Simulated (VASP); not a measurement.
# Si18CN24 (a cell with a defect) in VASP: notebook, part 2 of 3

VASP 6.6.1.

## 3. Single point, PBE

Contents of INCAR:

```
SYSTEM = Si18CN24
ALGO = Normal
EDIFF = 1E-6
ENCUT = 520
GGA = PE
ISIF = 2
ISMEAR = -1
LASPH = .True.
LCHARG = .False.
LREAL = Auto
LWAVE = .False.
NBANDS = 125
NELM = 80
PREC = Accurate
SIGMA = 0.01
```

Contents of KPOINTS:

```
Automatic mesh
0
Gamma
  1 1 1
  0.25 0.25 0.25
```

Contents of POSCAR:

```
Si18CN24
1.0
    7.6633883341      0.0000000029      0.0000000000
   -3.8316941696      6.6366889750      0.0000000000
    0.0000000000      0.0000000000      8.7784169900
Si N C
18 24 1
Direct
    0.2314345521      0.8266174484      0.2472404611
    0.4029897677      0.2324532209      0.0824303080
    0.8199455337      0.5898503617      0.0866648721
    0.1715183477      0.4059847389      0.2494730421
    0.5928900359      0.7696774218      0.2504157791
    0.7643230025      0.1737494657      0.0830535892
    0.2394209047      0.8270759583      0.5706361689
    0.4074064180      0.2362672718      0.4146991637
    0.8235941959      0.5950567774      0.4136159156
    0.1733077678      0.4056609219      0.5825293712
    0.5944901458      0.7708103710      0.5849229368
    0.7652427327      0.1745135954      0.4168700789
    0.2245933140      0.8203501143      0.9220536575
    0.4165295801      0.2512013809      0.7474017951
    0.8454349431      0.6324130257      0.7551998271
    0.1711133221      0.4065033854      0.9162791934
    0.5893482106      0.7689582388      0.9171481723
    0.7676787927      0.1824546631      0.7496513750
    0.3316261878      0.6669151324      0.2493783943
    0.6613499156      0.3309146316      0.0860503730
    0.9685688523      0.6711660663      0.2498241062
    0.2982774637      0.9720760433      0.0824880597
    0.6680314817      0.7010654097      0.0835501320
    0.3281361537      0.3015581462      0.2488940105
    0.0274536135      0.3279460117      0.0831233200
    0.6985239459      0.0303346259      0.2499961978
    0.3345368945      0.6681572839      0.5808002615
    0.6669577166      0.3360023953      0.4151161305
    0.9756399129      0.6628997389      0.5771619643
    0.3067124709      0.9753404913      0.4103476804
    0.6725596606      0.7049769398      0.4176095428
    0.3381875322      0.3111874925      0.5798273099
    0.0284903721      0.3301264921      0.4167199322
    0.6902900005      0.0317879019      0.5847527635
    0.3303095269      0.6679711451      0.9174141846
    0.6729516029      0.3456552993      0.7502482679
    0.9681243661      0.6568848052      0.9283516477
    0.2610151254      0.9623569900      0.7455938687
    0.6455344199      0.6835534444      0.7521212610
    0.3267008653      0.2999633752      0.9159127170
    0.0308743251      0.3325421841      0.7489757267
    0.6947056764      0.0312652595      0.9148993302
    0.0366911574     -0.0939604189      0.6864567730
```

Potentials or basis: VASP PAW PBE potentials, release 64 (Si, N, C).

Run with:

```bash
$ cat potpaw_PBE.64/Si/POTCAR potpaw_PBE.64/N/POTCAR potpaw_PBE.64/C/POTCAR > POTCAR
$ mpirun -np 1 vasp_std > vasp.out
```

OUTCAR:

```text
SYSTEM = Si18CN24
   EDIFF = 1E-6
   ENCUT = 520
   GGA = PE
   ISIF = 2
   ISMEAR = -1
   LASPH = .True.
   LREAL = Auto
   NELM = 80
   PREC = Accurate

 ion  position               nearest neighbor table
   1  0.231  0.827  0.247-  30 1.74  22 1.74  19 1.74  21 1.75   7 2.84  13 2.86   5 3.01   4 3.02
                             2 3.07   3 3.08   9 3.08   8 3.10
   2  0.403  0.232  0.082-  20 1.73  22 1.74  24 1.75  40 1.75   8 2.92  14 2.94   3 2.99   6 3.02
                             1 3.07   4 3.07  16 3.07  13 3.08
   3  0.820  0.590  0.087-  37 1.70  20 1.73  21 1.74  23 1.75   9 2.87  15 2.92   2 2.99   6 3.00
                            13 3.06   5 3.06   1 3.08  17 3.11
[... 996 lines left out ...]
  in kB       25.0134069    -11.3793909     29.1948377     -5.8295273     -5.4653052     -6.4949497
  external PRESSURE =      14.2762845 kB  Pullay stress =       0.0000000 kB

 VOLUME and BASIS-vectors are now :
 -----------------------------------------------------------------------------
  energy-cutoff  :      520.00
  volume of cell :      446.47
      direct lattice vectors                 reciprocal lattice vectors
     7.663388334  0.000000003  0.000000000     0.130490581  0.075338772  0.000000000
    -3.831694170  6.636688975  0.000000000    -0.000000000  0.150677545  0.000000000
     0.000000000  0.000000000  8.778416990     0.000000000  0.000000000  0.113915755

 POSITION                                       TOTAL-FORCE (eV/Angst)
 -----------------------------------------------------------------------------------
     -1.39377      5.48600      2.17038        -0.114388     -0.101362      0.022981
      2.19758      1.54272      0.72361        -0.029602      0.095094      0.000941
      4.02343      3.91465      0.76078         0.028184     -0.026497      0.005873
     -0.24120      2.69439      2.18998        -0.030147      0.019094     -0.004276
      1.59438      5.10811      2.19825         0.035226     -0.085301      0.013757
      5.19155      1.15312      0.72908         0.094696      0.103980     -0.002550
[... 35 lines left out ...]
      5.20400      0.20750      8.03137        -0.024419      0.084350      0.007541
     -3.19049      6.01310      6.02600        -0.017519     -0.044012     -0.011594
 -----------------------------------------------------------------------------------
    total drift:                               -0.013554      0.003978     -0.008281

  FREE ENERGIE OF THE ION-ELECTRON SYSTEM (eV)
  ---------------------------------------------------
  free  energy   TOTEN  =      -345.7307499196 eV

  energy  without entropy=     -345.7307499196  energy(sigma->0) =     -345.73074992
```

stdout:

```text
POSCAR found type information on POSCAR SiN C
 POSCAR found :  3 types and      43 ions
 scaLAPACK will be used
 LDA part: xc-table for (Slater+PW92), standard interpolation
 POSCAR, INCAR and KPOINTS ok, starting setup
 FFT: planning ... GRIDC
 FFT: planning ... GRID_SOFT
 FFT: planning ... GRID
 WAVECAR not read
 entering main loop
```

It took 7.3 min on 1 thread of Intel Xeon 6975P-C (Granite Rapids), shared host; peak memory 0.63 GiB.

What came out:

```yaml
Free_energy: -345.7307 eV
Pressure: 1.4 GPa
Largest_force: 0.169 eV/Å
Band_gap_on_the_k_mesh: 2.14 eV
```

Forces on the atoms (eV/Å):
```
Si  -0.114 -0.101  0.023
Si  -0.030  0.095  0.001
Si   0.028 -0.026  0.006
Si  -0.030  0.019 -0.004
Si   0.035 -0.085  0.014
Si   0.095  0.104 -0.003
Si  -0.110 -0.095 -0.016
Si  -0.027  0.085 -0.022
Si   0.058 -0.006  0.026
Si  -0.036  0.033  0.015
Si   0.042 -0.098 -0.002
Si   0.100  0.102 -0.003
Si  -0.066 -0.091  0.005
Si  -0.041  0.073  0.008
Si   0.005 -0.032  0.022
Si  -0.048  0.024 -0.016
Si   0.034 -0.089  0.005
Si   0.122  0.094 -0.006
N   -0.020 -0.010  0.005
N    0.016  0.005  0.002
N    0.084  0.086  0.000
N    0.028 -0.098  0.009
N   -0.039  0.013  0.001
N    0.033 -0.015 -0.002
N   -0.088 -0.087  0.005
N   -0.025  0.088  0.008
N   -0.019 -0.022  0.000
N    0.032  0.018  0.015
N    0.088  0.103 -0.102
N    0.030 -0.076 -0.023
N   -0.044  0.018  0.004
N    0.006 -0.020  0.008
N   -0.096 -0.098 -0.012
N   -0.040  0.112 -0.003
N   -0.044 -0.018  0.014
N    0.026 -0.018  0.039
N    0.069  0.089 -0.025
N    0.117 -0.049 -0.006
N   -0.048  0.034 -0.011
N    0.044 -0.016 -0.007
N   -0.086 -0.084  0.033
N   -0.024  0.084  0.008
C   -0.018 -0.044 -0.012
```

## 4. Single point, PBE

Contents of INCAR:

```
  PREC = Accurate
  ENCUT = 520
  EDIFF = 1E-6
  ISMEAR = -1
  SIGMA = 0.01
  LREAL = Auto
  LASPH = T
  NELM = 100
  ALGO = Normal
  ISIF = 2
  LWAVE = F
  LCHARG = T
  GGA = PE
  LELF = T
  LVHAR = T
  NBANDS = 125
```

KPOINTS is that of step 3.

Contents of POSCAR:

```
Si18CN24
1.0
    7.6633883300      0.0000000000      0.0000000000
   -3.8316941700      6.6366889800      0.0000000000
    0.0000000000      0.0000000000      8.7784169900
Si N C
18 24 1
Direct
    0.2250990098      0.8203154888      0.2447980833
    0.4033267898      0.2323196332      0.0845265737
    0.8203161547      0.5897009841      0.0802169384
    0.1715109204      0.4064233471      0.2505549618
    0.5898060667      0.7689364113      0.2496005958
    0.7647342619      0.1737130065      0.0837961340
    0.2400070441      0.8271720050      0.5962210270
    0.4171651238      0.2514434150      0.4196355464
    0.8461711459      0.6326628619      0.4117676690
    0.1737578679      0.4056862681      0.5842846913
    0.5949688571      0.7707566703      0.5818732033
    0.7681343039      0.1824224221      0.4172530197
    0.2317986836      0.8265280377      0.9194895946
    0.4079672553      0.2364372251      0.7522987297
    0.8241497792      0.5951239110      0.7533208636
    0.1719744386      0.4060131234      0.9173558827
    0.5933718468      0.7697318091      0.9162561785
    0.7657079171      0.1745562660      0.7500183675
    0.3306690142      0.6678634594      0.2493544021
    0.6616551548      0.3307521286      0.0808931335
    0.9686166183      0.6570668776      0.2384506615
    0.2986889160      0.9719149832      0.0843575871
    0.6684562727      0.7010771431      0.0832134932
    0.3270402164      0.2998428197      0.2509974979
    0.0278951525      0.3281419694      0.0837446478
    0.6951555843      0.0311961606      0.2518830602
    0.3350089908      0.6681089560      0.5858122763
    0.6735699975      0.3457952346      0.4167176521
    0.9763534900      0.6634346588      0.5899918075
    0.2612222395      0.9624636263      0.4213822104
    0.6460682259      0.6835354003      0.4147254579
    0.3386421025      0.3112372894      0.5871204428
    0.0312970344      0.3325165787      0.4178688933
    0.6905912105      0.0317132103      0.5820604676
    0.3321114705      0.6669252987      0.9171832087
    0.6674962812      0.3361341027      0.7517763843
    0.9689813240      0.6707820424      0.9171063361
    0.3074065726      0.9755162137      0.7565001892
    0.6729660308      0.7049181745      0.7492476627
    0.3284961164      0.3014819708      0.9180671525
    0.0289495199      0.3299686144      0.7501029482
    0.6991268175      0.0303745966      0.9167736638
    0.0373817759     -0.0938158462      0.4800740948
```

Run with:

```bash
$ cat potpaw_PBE.64/Si/POTCAR potpaw_PBE.64/N/POTCAR potpaw_PBE.64/C/POTCAR > POTCAR
$ mpirun -np 1 vasp_std > vasp.out
```

Wall time 8.1 min (1 thread of Intel Xeon 6975P-C (Granite Rapids), shared host); peak memory 0.64 GiB.

It converged, with:

| Quantity | Value |
| --- | --- |
| Free energy | -345.7304 eV |
| Pressure | 1.4 GPa |
| Largest force | 0.151 eV/Å |
| Band gap on the k mesh | 2.14 eV |

Forces on the atoms (eV/Å):
```
Si  -0.077 -0.090 -0.005
Si  -0.032  0.088 -0.007
Si   0.019 -0.020  0.006
Si  -0.050  0.026  0.024
Si   0.034 -0.101  0.010
Si   0.103  0.105 -0.002
Si  -0.081 -0.098  0.030
Si  -0.047  0.071 -0.032
Si   0.000 -0.034 -0.038
Si  -0.037  0.024 -0.010
Si   0.044 -0.097  0.001
Si   0.121  0.090 -0.012
Si  -0.106 -0.091 -0.002
Si  -0.030  0.079  0.005
Si   0.049 -0.004 -0.029
Si  -0.033  0.016  0.006
Si   0.034 -0.091  0.017
Si   0.098  0.097 -0.021
N   -0.022 -0.008 -0.011
N    0.018  0.017 -0.003
N    0.067  0.075  0.039
N    0.027 -0.083 -0.023
N   -0.031  0.006 -0.010
N    0.054 -0.014  0.018
N   -0.089 -0.100 -0.016
N   -0.028  0.096  0.011
N   -0.032 -0.005  0.009
N    0.029 -0.023 -0.038
N    0.084  0.073  0.078
N    0.137 -0.059 -0.016
N   -0.054  0.038 -0.004
N    0.011 -0.015  0.001
N   -0.087 -0.081 -0.031
N   -0.038  0.121  0.020
N   -0.023 -0.008  0.004
N    0.034  0.007 -0.014
N    0.082  0.107 -0.006
N    0.022 -0.090  0.026
N   -0.034  0.018 -0.019
N    0.035 -0.013  0.005
N   -0.100 -0.088  0.010
N   -0.032  0.087  0.008
C   -0.040 -0.029  0.019
```

Stress tensor (GPa, compression positive):
```
 2.51 -0.58  0.62
-0.58 -1.12  0.53
 0.62  0.53  2.93
```

Levels at points of the mesh, in eV from the valence-band top:
| k point | band 96 | band 97 | band 98 | band 99 | band 100 | band 101 |
| --- | --- | --- | --- | --- | --- | --- |
| (0.25, 0.25, 0.25) | -1.56 | -1.50 | -0.05 | 2.18 | 3.26 | 3.61 |

[end of part 2 of 3]
